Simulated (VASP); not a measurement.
A run of VASP 6.6.1 is set up as follows.

The input INCAR:

```
SYSTEM = SnSe
ALGO = Normal ; EDIFF = 1E-6
ENCUT = 500 ; GGA_COMPAT = .FALSE.
ISIF = 2 ; ISMEAR = 0
LASPH = .TRUE. ; LCHARG = .FALSE.
LREAL = .FALSE. ; LWAVE = .FALSE.
NBANDS = 17 ; NELM = 120
PREC = Accurate ; SIGMA = 0.01
```

The input KPOINTS:

```
k-points
0
G
  5 5 5
  0 0 0
```

File POSCAR:

```
SnSe
1.0
    0.0000000000      3.0100000000      3.0100000000
    3.0100000000      0.0000000000      3.0100000000
    3.0100000000      3.0100000000      0.0000000000
Sn Se
1 1
Direct
    0.0000000000      0.0000000000      0.0000000000
    0.5000000000      0.5000000000      0.5000000000
```

Potentials or basis: VASP PAW LDA potentials, release 64 (Sn_d, Se).

Run with:

```bash
$ cat potpaw_LDA.64/Sn_d/POTCAR potpaw_LDA.64/Se/POTCAR > POTCAR
$ mpirun -np 1 vasp_std > vasp.out
```

(1) Estimate the pressure.

Answers

(1) -3.4 GPa.

The LDA single point behind this (2 atoms in its input) took 9.3 s of wall time on one MPI rank of Intel Xeon 8259CL. The host was shared with other jobs, which can slow a run.
